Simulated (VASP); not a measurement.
# LuSc (P-6m2) in VASP: a series of runs

Runs on LuSc. Level: PBE. Tasks: single point.

All numbers are computed with VASP 6.6.1; they aren't measurements. Logs are shortened: lines on timing, memory, paths and dates and some standing lists are left out, and cuts for length are marked.

## Step 1: The cell of the first run

Symmetry: P-6m2, No. 187, hexagonal system. The conventional cell has a = 3.417 Å, b = 3.417 Å, c = 5.303 Å, α = 90.00°, β = 90.00°, γ = 120.00°. Within 4.3 Å of Lu (site symmetry -6m2) lie 6 Sc at 3.30 Å and 6 Lu at 3.42 Å. Sc (site symmetry -6m2) has 6 Lu at 3.30 Å and 6 Sc at 3.42 Å within 4.3 Å.

The cell was generated, and may not be a known phase.

## Step 2: Single point, PBE

The input, INCAR:

```
ALGO     = Normal         # electronic algorithm
EDIFF    = 1E-6           # SCF threshold, eV
ENCUT    = 600            # plane-wave cutoff, eV
GGA      = PE             # functional
GGA_COMPAT= F            
ISIF     = 2              # what is computed and relaxed
ISMEAR   = 0              # smearing method
LASPH    = T              # aspherical terms in the spheres
LCHARG   = F              # write CHGCAR
LREAL    = F              # projectors in reciprocal space
LWAVE    = F              # write WAVECAR
NBANDS   = 25             # bands
NELM     = 120            # most SCF steps
PREC     = Accurate       # precision mode
SIGMA    = 0.1            # smearing width, eV
```

The input, KPOINTS:

```
k-points
0
Gamma
  6 6 4
```

The input, POSCAR:

```
LuSc
1.0
    3.4169504321      0.0000000000      0.0000000000
   -1.7084752160      2.9591658776      0.0000000000
    0.0000000000      0.0000000000      5.3030831778
Lu Sc
1 1
Direct
    0.6666666667      0.3333333333      0.0000000000
    0.0000000000      0.0000000000      0.5000000000
```

Potentials or basis: VASP PAW PBE potentials, release 64 (Lu, Sc_sv).

Run with:

```bash
$ cat potpaw_PBE.64/Lu/POTCAR potpaw_PBE.64/Sc_sv/POTCAR > POTCAR
$ mpirun -np 1 vasp_std > vasp.out
```

OUTCAR:

```text
EDIFF = 1E-6
   ENCUT = 600
   GGA = PE
   ISIF = 2
   ISMEAR = 0
   LASPH = T
   LREAL = F
   NELM = 120
   PREC = Accurate

 ion  position               nearest neighbor table
   1  0.667  0.333  0.000-   2 3.30   2 3.30   2 3.30   2 3.30   2 3.30   2 3.30
   2  0.000  0.000  0.500-   1 3.30   1 3.30   1 3.30   1 3.30   1 3.30   1 3.30

  LATTYP: Found a hexagonal cell.
 ALAT       =     3.4169504321
 C/A-ratio  =     1.5519930076

  Lattice vectors:

 A1 = (   3.4169504321,   0.0000000000,   0.0000000000)
 A2 = (  -1.7084752160,   2.9591658776,   0.0000000000)
 A3 = (   0.0000000000,   0.0000000000,   5.3030831778)

Analysis of symmetry for initial positions (statically):
=====================================================================
 Subroutine PRICEL returns:
 Original cell was already a primitive cell.

 Routine SETGRP: Setting up the symmetry group for a
 hexagonal supercell.

 Subroutine GETGRP returns: Found 12 space group operations
 (whereof 12 operations were pure point group operations)
 out of a pool of 24 trial point group operations.

The static configuration has the point symmetry D_3h.

Analysis of symmetry for dynamics (positions and initial velocities):
=====================================================================
 Subroutine PRICEL returns:
 Original cell was already a primitive cell.

 Routine SETGRP: Setting up the symmetry group for a
 hexagonal supercell.

 Subroutine GETGRP returns: Found 12 space group operations
 (whereof 12 operations were pure point group operations)
 out of a pool of 24 trial point group operations.

The dynamic configuration has the point symmetry D_3h.

 Subroutine INISYM returns: Found 12 space group operations
 (whereof 12 operations are pure point group operations),
 and found     1 'primitive' translations

----------------------------------------------------------------------------------------

                                     Primitive cell

  volume of cell :      53.6212

  direct lattice vectors                    reciprocal lattice vectors
     3.416950432  0.000000000  0.000000000     0.292658621  0.168966533  0.000000000
    -1.708475216  2.959165878  0.000000000     0.000000000  0.337933067  0.000000000
     0.000000000  0.000000000  5.303083178     0.000000000  0.000000000  0.188569548

  length of vectors
     3.416950432  3.416950432  5.303083178     0.337933067  0.337933067  0.188569548

  position of ions in fractional coordinates (direct lattice)
     0.666666667  0.333333333  0.000000000
     0.000000000  0.000000000  0.500000000

  ion indices of the primitive-cell ions
   primitive index   ion index
                 1           1
                 2           2

----------------------------------------------------------------------------------------

 KPOINTS: k-points

Automatic generation of k-mesh.
 Grid dimensions read from file:
 generate k-points for:    6    6    4

 Generating k-lattice:

  Cartesian coordinates                     Fractional coordinates (reciprocal lattice)
     0.048776437  0.028161089  0.000000000     0.166666667  0.000000000  0.000000000
     0.000000000  0.056322178  0.000000000     0.000000000  0.166666667  0.000000000
     0.000000000  0.000000000  0.047142387     0.000000000  0.000000000  0.250000000

  Length of vectors
     0.056322178  0.056322178  0.047142387

  Shift w.r.t. Gamma in fractional coordinates (k-lattice)
     0.000000000  0.000000000  0.000000000

 Subroutine IBZKPT returns following result:
 ===========================================

 Found     21 irreducible k-points:

 Following reciprocal coordinates:
            Coordinates               Weight
  0.000000  0.000000  0.000000      1.000000
  0.166667  0.000000  0.000000      6.000000
  0.333333 -0.000000  0.000000      6.000000
  0.500000 -0.000000  0.000000      3.000000
  0.166667  0.166667  0.000000      6.000000
  0.333333  0.166667  0.000000     12.000000
[... 13 lines left out ...]
  0.333333  0.166667  0.500000     12.000000
  0.333333  0.333333  0.500000      2.000000
   k-points           NKPTS =     21   k-points in BZ     NKDIM =     21   number of bands    NBANDS=     25
   number of dos      NEDOS =    301   number of ions     NIONS =      2
   total plane-waves  NPLWV =  32928
   dimension x,y,z NGX =    28 NGY =   28 NGZ =   42
   dimension x,y,z NGXF=    56 NGYF=   56 NGZF=   84
   ions per type =               1   1
   NGX,Y,Z   is equivalent  to a cutoff of  13.62, 13.62, 13.17 a.u.
   NGXF,Y,Z  is equivalent  to a cutoff of  27.25, 27.25, 26.33 a.u.
 SYSTEM =  unknown system
   PREC   = accura    normal or accurate (medium, high low for compatibility)
   ISTART =      0    job   : 0-new  1-cont  2-samecut
   ICHARG =      2    charge: 1-file 2-atom 10-const
   ISPIN  =      1    spin polarized calculation?
   LNONCOLLINEAR =      F non collinear calculations
   LSORBIT =      F    spin-orbit coupling
   LASPH  =      T    aspherical Exc in radial PAW
   ENCUT  =  600.0 eV  44.10 Ry    6.64 a.u.   6.82  6.82 10.59*2*pi/ulx,y,z
   NELM   =    120;   NELMIN=  2; NELMDL= -5     # of ELM steps
   EDIFF  = 0.1E-05   stopping-criterion for ELM
   LREAL  =      F    real-space projection
   EDIFFG = 0.1E-04   stopping-criterion for IOM
   NSW    =      0    number of steps for IOM
   IBRION =     -1    ionic relax: 0-MD 1-quasi-New 2-CG
   NFREE  =      0    steps in history (QN), initial steepest desc. (CG)
   ISIF   =      2    stress and relaxation
   ISYM   =      2    0-nonsym 1-usesym 2-fastsym
   POTIM  = 0.5000    time-step for ionic-motion
   TEBEG  =    0.0;   TEEND  =   0.0 temperature during run
   PSTRESS=    0.0 pullay stress
   NELECT =      36.0000    total number of electrons
   NUPDOWN=      -1.0000    fix difference up-down
   EMIN   =  10.00;   EMAX   =-10.00  energy-range for DOS
   EFERMI =   0.00;   METHOD = LEGACY
   ISMEAR =     0;   SIGMA  =   0.10  broadening in eV -4-tet -1-fermi 0-gaus
   EFERMI_NEDOS =   21; number of points for ismear=-14 and -15
   IALGO  =     38    algorithm
   IMIX   =      4    mixing-type and parameters
     AMIX     =   0.40;   BMIX     =  1.00
     AMIX_MAG =   1.60;   BMIX_MAG =  1.00
  volume/ion in A,a.u.               =      26.81       180.93
  Fermi-wavevector in a.u.,A,eV,Ry     =   1.433497  2.708917 27.958806  2.054914
  Thomas-Fermi vector in A             =   2.553009
   LORBIT       =      0    0 simple, 1 ext, 2 COOP (PROOUT), +10 PAW based schemes
   GGA     = PE    functional components
   LHFCALC =     F    Hartree Fock is set to
   AEXX    =    0.0000 exact exchange contribution
   IVDW    =     0    specifies the selected vdW correction
   LEPSILON=     F    determine dielectric tensor
   LRPA    =     F    only Hartree local field effects (RPA)
 non-spin polarized calculation
 Gauss-broadening in eV      SIGMA  =   0.10
  energy-cutoff  :      600.00
  volume of cell :       53.62
 maximum number of plane-waves:      1818
 NGX is ok and might be reduce to    28

 number of electron      36.0000006 magnetization

 Free energy of the ion-electron system (eV)
  ---------------------------------------------------
  ext. energy  EPLUGINS =         0.00000000
  ---------------------------------------------------
  free energy    TOTEN  =       -10.76653681 eV

  energy without entropy =      -10.75551817  energy(sigma->0) =      -10.76102749

 E-fermi :   2.9209     XC(G=0): -10.3115

 val. band max:        2.8338565001   @ k =   0.3333   0.1667   0.2500
 cond. band min:       2.9479527169   @ k =   0.3333  -0.0000   0.0000
 fundamental gap:      0.1140962168
 Fermi energy:         2.9208956895

 k-point     1 :       0.0000    0.0000    0.0000
  band No.  band energies     occupation
      1     -53.1403      2.00000
      2     -46.6383      2.00000
      3     -25.3148      2.00000
      4     -25.1633      2.00000
      5     -25.1633      2.00000
      6     -23.7893      2.00000
[... 17 lines left out ...]
     24       5.6451      0.00000
     25       5.6451      0.00000

 k-point     2 :       0.1667    0.0000    0.0000
  band No.  band energies     occupation
      1     -53.1346      2.00000
      2     -46.6329      2.00000
      3     -25.2997      2.00000
      4     -25.2118      2.00000
      5     -25.1752      2.00000
      6     -23.7839      2.00000
[... 17 lines left out ...]
     24       5.6813      0.00000
     25       6.2844      0.00000

 k-point     3 :       0.3333   -0.0000    0.0000
  band No.  band energies     occupation
      1     -53.1232      2.00000
      2     -46.6219      2.00000
      3     -25.3076      2.00000
      4     -25.2694      2.00000
      5     -25.1987      2.00000
      6     -23.9198      2.00000
[... 17 lines left out ...]
     24       6.5778      0.00000
     25       8.0257      0.00000

 k-point     4 :       0.5000   -0.0000    0.0000
  band No.  band energies     occupation
      1     -53.1175      2.00000
      2     -46.6165      2.00000
      3     -25.3551      2.00000
      4     -25.2543      2.00000
      5     -25.2104      2.00000
      6     -24.0213      2.00000
[... 17 lines left out ...]
     24       7.2700      0.00000
     25       8.3528      0.00000
[... 393 lines left out ...]
 k-point    19 :       0.1667    0.1667    0.5000
  band No.  band energies     occupation
      1     -53.1261      2.00000
      2     -46.6248      2.00000
      3     -25.2808      2.00000
      4     -25.2698      2.00000
      5     -25.2010      2.00000
      6     -23.8397      2.00000
[... 17 lines left out ...]
     24       6.9956      0.00000
     25       7.1372      0.00000

 k-point    20 :       0.3333    0.1667    0.5000
  band No.  band energies     occupation
      1     -53.1175      2.00000
      2     -46.6165      2.00000
      3     -25.3390      2.00000
      4     -25.2645      2.00000
      5     -25.2348      2.00000
      6     -23.9556      2.00000
[... 17 lines left out ...]
     24       6.8821      0.00000
     25       7.4223      0.00000

 k-point    21 :       0.3333    0.3333    0.5000
  band No.  band energies     occupation
      1     -53.1147      2.00000
      2     -46.6137      2.00000
      3     -25.3100      2.00000
      4     -25.2950      2.00000
      5     -25.2620      2.00000
      6     -23.8953      2.00000
[... 17 lines left out ...]
     24       6.5390      0.00000
     25       8.1218      0.00000

------------------------ aborting loop because EDIFF is reached ----------------------------------------

  FORCE on cell =-STRESS in cart. coord.  units (eV):
  Direction    XX          YY          ZZ          XY          YZ          ZX
  --------------------------------------------------------------------------------------
  -------------------------------------------------------------------------------------
  Total        0.1343025      0.1343025     -0.1159092      0.0000000      0.0000000     -0.0000000
  in kB        4.0128983      4.0128983     -3.4633168      0.0000000      0.0000000     -0.0000000
  external PRESSURE =       1.5208266 kB  Pullay stress =       0.0000000 kB

 VOLUME and BASIS-vectors are now :
 -----------------------------------------------------------------------------
  energy-cutoff  :      600.00
  volume of cell :       53.62
      direct lattice vectors                 reciprocal lattice vectors
     3.416950432  0.000000000  0.000000000     0.292658621  0.168966533  0.000000000
    -1.708475216  2.959165878  0.000000000     0.000000000  0.337933067  0.000000000
     0.000000000  0.000000000  5.303083178     0.000000000  0.000000000  0.188569548

 POSITION                                       TOTAL-FORCE (eV/Angst)
 -----------------------------------------------------------------------------------
      1.70848      0.98639      0.00000        -0.000000      0.000000      0.000000
      0.00000      0.00000      2.65154         0.000000     -0.000000      0.000000
 -----------------------------------------------------------------------------------
    total drift:                                0.000001     -0.000000      0.000000

  FREE ENERGIE OF THE ION-ELECTRON SYSTEM (eV)
  ---------------------------------------------------
  free  energy   TOTEN  =       -10.7665368108 eV

  energy  without entropy=      -10.7555181696  energy(sigma->0) =      -10.76102749
```

Run time: 41 s. Hardware: 1 thread of Intel Xeon 8481C, shared host; peak memory 0.2 GiB.

What came out:

* Free energy: -10.7665 eV
* Pressure: 0.2 GPa
* Band gap on the k mesh: zero (bands 18 and 19 overlap by 1.50 eV)

Caveat: spin-orbit coupling is left out, which moves the levels of the heavy elements.

## Step 3: Single point, PBE

The input, INCAR:

```
SYSTEM = LuSc
PREC = Accurate
ENCUT = 600
EDIFF = 1E-6
ISMEAR = 0
SIGMA = 0.2
LREAL = .FALSE.
LASPH = .TRUE.
NELM = 120
ALGO = Normal
ISIF = 2
LWAVE = .FALSE.
LCHARG = .FALSE.
GGA = PE
NBANDS = 25
GGA_COMPAT = .FALSE.
```

The input, KPOINTS:

```
Automatic mesh
0
G
  7 7 4
  0 0 0
```

The input, POSCAR:

```
LuSc
1.0
    3.4060966616     -0.0000000029      0.0000000000
   -1.7030483283      2.9497662381      0.0000000000
    0.0000000000      0.0000000000      5.3289598425
Lu Sc
1 1
Direct
    0.0000000000      0.0000000000      0.0000000000
    0.3333333333      0.6666666667      0.5000000000
```

Potentials or basis: VASP PAW PBE potentials, release 64 (Lu, Sc_sv).

Run with:

```bash
$ cat potpaw_PBE.64/Lu/POTCAR potpaw_PBE.64/Sc_sv/POTCAR > POTCAR
$ mpirun -np 1 vasp_std > vasp.out
```

Wall time 43 s (1 thread of Intel Xeon 8481C, shared host); peak memory 0.22 GiB.

It converged, with:

```
Free energy            : -10.7816 eV
Pressure               : 0.3 GPa
Band gap on the k mesh : zero (bands 18 and 19 overlap by 1.39 eV)
```

Stress tensor (GPa, compression positive):
```
 0.55  0.00  0.00
 0.00  0.55  0.00
 0.00  0.00 -0.14
```

Levels at points of the mesh, in eV from the Fermi level:
| k point | band 15 | band 16 | band 17 | band 18 | band 19 | band 20 |
| --- | --- | --- | --- | --- | --- | --- |
| (0.00, 0.00, 0.00) | -4.76 | -4.72 | -1.99 | 0.65 | 1.63 | 1.63 |
| (0.00, 0.00, 0.50) | -4.72 | -4.48 | -3.49 | 0.90 | 1.26 | 1.51 |

Caveat: spin-orbit coupling is left out, which moves the levels of the heavy elements.

The gap in the log of VASP goes by the Fermi energy; the results here count the filled bands.